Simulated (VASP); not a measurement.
# BAs (Cmm2) in VASP: a series of runs

Runs on BAs. Level: PBE. Tasks: single point.

All numbers are computed with VASP 6.6.1; they aren't measurements. Logs are shortened: lines on timing, memory, paths and dates and some standing lists are left out, and cuts for length are marked.

### Step 1. The cell of the first run

Symmetry: Cmm2, No. 35, orthorhombic system. The conventional cell has a = 6.801 Å, b = 6.801 Å, c = 4.809 Å, α = 90.00°, β = 90.00°, γ = 90.00°. B (site symmetry m) has 4 As at 2.08 to 2.11 Å within 2.8 Å. B (site symmetry m) has 4 As at 2.05 to 2.08 Å within 2.7 Å. As (site symmetry mm2) has 4 B at 2.05 to 2.11 Å within 2.7 Å. Within 2.8 Å of As (site symmetry 2) lie 4 B at 2.08 Å. As (site symmetry mm2) has 4 B at 2.08 Å within 2.8 Å.

### Step 2. Single point, PBE (atom 5 (As) moved +0.050 Å along Cartesian [0 1 0])

The input, INCAR:

```
SYSTEM = BAs
ALGO = Normal
EDIFF = 1E-6
ENCUT = 500
GGA = PE
GGA_COMPAT = .FALSE.
ISIF = 2
ISMEAR = 0
LASPH = .TRUE.
LCHARG = .FALSE.
LREAL = .FALSE.
LWAVE = .FALSE.
NBANDS = 26
NELM = 120
PREC = Accurate
SIGMA = 0.05
```

The input, KPOINTS:

```
k-points
0
G
  6 6 6
  0 0 0
```

The input, POSCAR:

```
BAs
1.0
    4.8088223222      0.0000000000      0.0000000000
    0.0000000000     -4.8088223222      0.0000000000
    0.0000000000      0.0000000000     -4.8088223222
B As
4 4
Direct
    0.0000000000      0.0000000000      0.0000000000
    0.5000000000      0.5000000000      0.0000000000
    0.5000000000      0.0000000000      0.5000000000
    0.0000000000      0.5000000000      0.5000000000
    0.7500000000      0.7396024439      0.7500000000
    0.2500000000      0.2500000000      0.7500000000
    0.2500000000      0.7500000000      0.2500000000
    0.7500000000      0.2500000000      0.2500000000
```

Potentials or basis: VASP PAW PBE potentials, release 64 (B, As).

Command:

```console
$ cat potpaw_PBE.64/B/POTCAR potpaw_PBE.64/As/POTCAR > POTCAR
$ mpirun -np 1 vasp_std > vasp.out
```

OUTCAR:

```text
SYSTEM = BAs
   EDIFF = 1E-6
   ENCUT = 500
   GGA = PE
   ISIF = 2
   ISMEAR = 0
   LASPH = .TRUE.
   LREAL = .FALSE.
   NELM = 120
   PREC = Accurate

 ion  position               nearest neighbor table
   1  0.000  0.000  0.000-   6 2.08   7 2.08   8 2.08   5 2.11
   2  0.500  0.500  0.000-   5 2.05   6 2.08   7 2.08   8 2.08
   3  0.500  0.000  0.500-   6 2.08   7 2.08   8 2.08   5 2.11
   4  0.000  0.500  0.500-   5 2.05   6 2.08   7 2.08   8 2.08
   5  0.750  0.740  0.750-   2 2.05   4 2.05   3 2.11   1 2.11
   6  0.250  0.250  0.750-   1 2.08   2 2.08   3 2.08   4 2.08
   7  0.250  0.750  0.250-   1 2.08   2 2.08   3 2.08   4 2.08
   8  0.750  0.250  0.250-   1 2.08   2 2.08   3 2.08   4 2.08

  LATTYP: Found a simple cubic cell.
 ALAT       =     4.8088223222

  Lattice vectors:

 A1 = (   4.8088223222,   0.0000000000,   0.0000000000)
 A2 = (   0.0000000000,  -4.8088223222,   0.0000000000)
 A3 = (   0.0000000000,   0.0000000000,  -4.8088223222)

Analysis of symmetry for initial positions (statically):
=====================================================================
 Subroutine PRICEL returns:
 Original cell was already a primitive cell.

 Routine SETGRP: Setting up the symmetry group for a
 simple cubic supercell.

 Subroutine GETGRP returns: Found  4 space group operations
 (whereof  2 operations were pure point group operations)
 out of a pool of 48 trial point group operations.

The static configuration has the point symmetry C_1h.
 The point group associated with its full space group is C_2v.

Analysis of symmetry for dynamics (positions and initial velocities):
=====================================================================
 Subroutine PRICEL returns:
 Original cell was already a primitive cell.

 Routine SETGRP: Setting up the symmetry group for a
 simple cubic supercell.

 Subroutine GETGRP returns: Found  4 space group operations
 (whereof  2 operations were pure point group operations)
 out of a pool of 48 trial point group operations.

The dynamic configuration has the point symmetry C_1h.
 The point group associated with its full space group is C_2v.

 Subroutine INISYM returns: Found  4 space group operations
 (whereof  2 operations are pure point group operations),
 and found     1 'primitive' translations

----------------------------------------------------------------------------------------

                                     Primitive cell

  volume of cell :     111.2029

  direct lattice vectors                    reciprocal lattice vectors
     4.808822322  0.000000000  0.000000000     0.207951123  0.000000000  0.000000000
     0.000000000 -4.808822322  0.000000000     0.000000000 -0.207951123  0.000000000
     0.000000000  0.000000000 -4.808822322     0.000000000  0.000000000 -0.207951123

  length of vectors
     4.808822322  4.808822322  4.808822322     0.207951123  0.207951123  0.207951123

  position of ions in fractional coordinates (direct lattice)
     0.000000000  0.000000000  0.000000000
     0.500000000  0.500000000  0.000000000
     0.500000000  0.000000000  0.500000000
     0.000000000  0.500000000  0.500000000
     0.750000000  0.739602444  0.750000000
     0.250000000  0.250000000  0.750000000
     0.250000000  0.750000000  0.250000000
     0.750000000  0.250000000  0.250000000

  ion indices of the primitive-cell ions
   primitive index   ion index
                 1           1
                 2           2
                 3           3
                 4           4
                 5           5
                 6           6
                 7           7
                 8           8

----------------------------------------------------------------------------------------

 KPOINTS: k-points

Automatic generation of k-mesh.
 Grid dimensions read from file:
 generate k-points for:    6    6    6

 Generating k-lattice:

  Cartesian coordinates                     Fractional coordinates (reciprocal lattice)
     0.034658520  0.000000000  0.000000000     0.166666667  0.000000000  0.000000000
     0.000000000 -0.034658520  0.000000000     0.000000000  0.166666667  0.000000000
     0.000000000  0.000000000 -0.034658520     0.000000000  0.000000000  0.166666667

  Length of vectors
     0.034658520  0.034658520  0.034658520

  Shift w.r.t. Gamma in fractional coordinates (k-lattice)
     0.000000000  0.000000000  0.000000000

 Subroutine IBZKPT returns following result:
 ===========================================

 Found     52 irreducible k-points:

 Following reciprocal coordinates:
            Coordinates               Weight
  0.000000  0.000000  0.000000      1.000000
  0.166667  0.000000  0.000000      4.000000
  0.000000  0.166667  0.000000      2.000000
  0.333333  0.000000  0.000000      4.000000
  0.000000  0.333333  0.000000      2.000000
  0.500000  0.000000  0.000000      2.000000
[... 16 lines left out ...]
  0.333333  0.000000  0.500000      4.000000
  0.500000  0.500000  0.000000      2.000000
 [... further k-points ...]
   k-points           NKPTS =     52   k-points in BZ     NKDIM =     52   number of bands    NBANDS=     26
   number of dos      NEDOS =    301   number of ions     NIONS =      8
   total plane-waves  NPLWV =  46656
   dimension x,y,z NGX =    36 NGY =   36 NGZ =   36
   dimension x,y,z NGXF=    72 NGYF=   72 NGZF=   72
   ions per type =               4   4
   NGX,Y,Z   is equivalent  to a cutoff of  12.45, 12.45, 12.45 a.u.
   NGXF,Y,Z  is equivalent  to a cutoff of  24.89, 24.89, 24.89 a.u.
 SYSTEM =  BAs
   PREC   = accura    normal or accurate (medium, high low for compatibility)
   ISTART =      0    job   : 0-new  1-cont  2-samecut
   ICHARG =      2    charge: 1-file 2-atom 10-const
   ISPIN  =      1    spin polarized calculation?
   LNONCOLLINEAR =      F non collinear calculations
   LSORBIT =      F    spin-orbit coupling
   LASPH  =      T    aspherical Exc in radial PAW
   ENCUT  =  500.0 eV  36.75 Ry    6.06 a.u.   8.77  8.77  8.77*2*pi/ulx,y,z
   NELM   =    120;   NELMIN=  2; NELMDL= -5     # of ELM steps
   EDIFF  = 0.1E-05   stopping-criterion for ELM
   LREAL  =      F    real-space projection
   EDIFFG = 0.1E-04   stopping-criterion for IOM
   NSW    =      0    number of steps for IOM
   IBRION =     -1    ionic relax: 0-MD 1-quasi-New 2-CG
   NFREE  =      0    steps in history (QN), initial steepest desc. (CG)
   ISIF   =      2    stress and relaxation
   ISYM   =      2    0-nonsym 1-usesym 2-fastsym
   POTIM  = 0.5000    time-step for ionic-motion
   TEBEG  =    0.0;   TEEND  =   0.0 temperature during run
   PSTRESS=    0.0 pullay stress
   NELECT =      32.0000    total number of electrons
   NUPDOWN=      -1.0000    fix difference up-down
   EMIN   =  10.00;   EMAX   =-10.00  energy-range for DOS
   EFERMI =   0.00;   METHOD = LEGACY
   ISMEAR =     0;   SIGMA  =   0.05  broadening in eV -4-tet -1-fermi 0-gaus
   EFERMI_NEDOS =   21; number of points for ismear=-14 and -15
   IALGO  =     38    algorithm
   IMIX   =      4    mixing-type and parameters
     AMIX     =   0.40;   BMIX     =  1.00
     AMIX_MAG =   1.60;   BMIX_MAG =  1.00
  volume/ion in A,a.u.               =      13.90        93.80
  Fermi-wavevector in a.u.,A,eV,Ry     =   1.080818  2.042451 15.893898  1.168169
  Thomas-Fermi vector in A             =   2.216819
   LORBIT       =      0    0 simple, 1 ext, 2 COOP (PROOUT), +10 PAW based schemes
   GGA     = PE    functional components
   LHFCALC =     F    Hartree Fock is set to
   AEXX    =    0.0000 exact exchange contribution
   IVDW    =     0    specifies the selected vdW correction
   LEPSILON=     F    determine dielectric tensor
   LRPA    =     F    only Hartree local field effects (RPA)
 non-spin polarized calculation
 Gauss-broadening in eV      SIGMA  =   0.05
  energy-cutoff  :      500.00
  volume of cell :      111.20
 maximum number of plane-waves:      2872
   NGX = 17   NGY = 17   NGZ = 17

 number of electron      32.0000004 magnetization

 Free energy of the ion-electron system (eV)
  ---------------------------------------------------
  ext. energy  EPLUGINS =         0.00000000
  ---------------------------------------------------
  free energy    TOTEN  =       -45.62953711 eV

  energy without entropy =      -45.62953711  energy(sigma->0) =      -45.62953711

 E-fermi :   6.2484     XC(G=0): -10.4982

 val. band max:        5.9953428771   @ k =   0.0000   0.0000   0.0000
 cond. band min:       7.1077404648   @ k =   0.1667   0.0000   0.0000
 fundamental gap:      1.1123975877
 Fermi energy:         6.2484033924

 k-point     1 :       0.0000    0.0000    0.0000
  band No.  band energies     occupation
      1      -9.3155      2.00000
      2      -5.2346      2.00000
      3      -5.2283      2.00000
      4      -5.2268      2.00000
      5      -2.5674      2.00000
      6      -2.5053      2.00000
[... 18 lines left out ...]
     25       9.2309      0.00000
     26      10.3407      0.00000

 k-point     2 :       0.1667    0.0000    0.0000
  band No.  band energies     occupation
      1      -9.1660      2.00000
      2      -5.9159      2.00000
      3      -5.1950      2.00000
      4      -5.1908      2.00000
      5      -2.4268      2.00000
      6      -2.4153      2.00000
[... 18 lines left out ...]
     25       9.9383      0.00000
     26      10.9616      0.00000

 k-point     3 :       0.0000    0.1667    0.0000
  band No.  band energies     occupation
      1      -9.1662      2.00000
      2      -5.9150      2.00000
      3      -5.1930      2.00000
      4      -5.1922      2.00000
      5      -2.4787      2.00000
      6      -2.3666      2.00000
[... 572 lines left out ...]
 k-point    23 :       0.3333    0.0000    0.5000
  band No.  band energies     occupation
      1      -7.4712      2.00000
      2      -7.4627      2.00000
      3      -6.1029      2.00000
      4      -6.0836      2.00000
      5      -1.4420      2.00000
      6      -1.3564      2.00000
[... 18 lines left out ...]
     25      12.1621      0.00000
     26      12.1671      0.00000

 k-point    24 :       0.5000    0.5000    0.0000
  band No.  band energies     occupation
      1      -6.9400      2.00000
      2      -6.8643      2.00000
      3      -6.8315      2.00000
      4      -6.7583      2.00000
      5      -0.7274      2.00000
      6      -0.7109      2.00000
[... 18 lines left out ...]
     25      12.7458      0.00000
     26      12.7703      0.00000

 [... further k-points ...]
[... 5 lines left out ...]
  --------------------------------------------------------------------------------------
  -------------------------------------------------------------------------------------
  Total        0.4963581      0.4502252      0.4963581      0.0000000      0.0000000      0.3426598
  in kB        7.1513742      6.4867061      7.1513742      0.0000000      0.0000000      4.9369364
  external PRESSURE =       6.9298182 kB  Pullay stress =       0.0000000 kB

 VOLUME and BASIS-vectors are now :
 -----------------------------------------------------------------------------
  energy-cutoff  :      500.00
  volume of cell :      111.20
      direct lattice vectors                 reciprocal lattice vectors
     4.808822322  0.000000000  0.000000000     0.207951123  0.000000000  0.000000000
     0.000000000 -4.808822322  0.000000000     0.000000000 -0.207951123  0.000000000
     0.000000000  0.000000000 -4.808822322     0.000000000  0.000000000 -0.207951123

 POSITION                                       TOTAL-FORCE (eV/Angst)
 -----------------------------------------------------------------------------------
      0.00000      0.00000      0.00000        -0.107117      0.195276      0.107117
      2.40441     -2.40441      0.00000        -0.126203      0.208179     -0.126203
      2.40441      0.00000     -2.40441         0.107117      0.195276     -0.107117
      0.00000     -2.40441     -2.40441         0.126203      0.208179      0.126203
      3.60662     -3.55662     -3.60662        -0.000000     -0.962464      0.000000
      1.20221     -1.20221     -3.60662        -0.000000      0.137567      0.000000
      1.20221     -3.60662     -1.20221        -0.000000     -0.119581      0.000000
      3.60662     -1.20221     -1.20221        -0.000000      0.137567      0.000000
 -----------------------------------------------------------------------------------
    total drift:                               -0.000000      0.000031      0.000000

  FREE ENERGIE OF THE ION-ELECTRON SYSTEM (eV)
  ---------------------------------------------------
  free  energy   TOTEN  =       -45.6295371102 eV

  energy  without entropy=      -45.6295371102  energy(sigma->0) =      -45.62953711
```

Wall time 2.6 min (1 thread of Intel Xeon 8259CL, shared host); peak memory 0.27 GiB.

What came out:

* Free energy: -45.6295 eV
* Pressure: 0.7 GPa
* Largest force: 0.962 eV/Å
* Band gap on the k mesh: 1.11 eV

Forces on the atoms (eV/Å):
```
B   -0.107  0.195  0.107
B   -0.126  0.208 -0.126
B    0.107  0.195 -0.107
B    0.126  0.208  0.126
As   0.000 -0.962  0.000
As   0.000  0.138  0.000
As   0.000 -0.120  0.000
As   0.000  0.138  0.000
```

Stress tensor (GPa, compression positive):
```
0.72 0.00 0.49
0.00 0.65 0.00
0.49 0.00 0.72
```

Caveat: the cell differs from its parent crystal (atom 5 (As) moved +0.050 Å along Cartesian [0 1 0]).

[end of part 1 of 2]
